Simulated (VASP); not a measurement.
AlN, 2 atoms in the cell. The structure is trigonal, space group R-3m (No. 166). Conventional cell: a = 2.969 Å, b = 2.969 Å, c = 6.956 Å, α = 90.00°, β = 90.00°, γ = 120.00°. Al (site symmetry -3m) has 6 N at 2.07 Å within 2.7 Å. N (site symmetry -3m) has 6 Al at 2.07 Å within 2.7 Å.  This cell differs from its parent crystal: epitaxial 111 strain +4.0%.

```yaml
Program: VASP 6.6.1
Task: single point
Functional: r2SCAN
Potentials_or_basis: VASP PAW PBE potentials, release 64 (Al, N)
Cutoff: 520 eV
k_mesh: 10 × 10 × 10
Occupations: gaussian, width 0.01 eV
Spin: no spin polarisation
Dipole_correction: no
Further_INCAR_settings: ALGO = Normal; EDIFF = 1e-06; NBANDS = 11
```

Potentials or basis: VASP PAW PBE potentials, release 64 (Al, N).

Launch:

```console
$ cat potpaw_PBE.64/Al/POTCAR potpaw_PBE.64/N/POTCAR > POTCAR
$ cp INCAR.step1 INCAR
$ mpirun -np 1 vasp_std > vasp.out
$ cp INCAR.step2 INCAR
$ mpirun -np 1 vasp_std > vasp.out
```

Hardware: 1 thread of AMD EPYC 9R45 96-Core Processor (Zen 5), with other jobs on the host.

Question: Estimate the wall time of this run.

Answer: Wall time 54 s on 1 thread of AMD EPYC 9R45 96-Core Processor (Zen 5) (shared host), peak memory 0.12 GiB. Counts: k points 116.
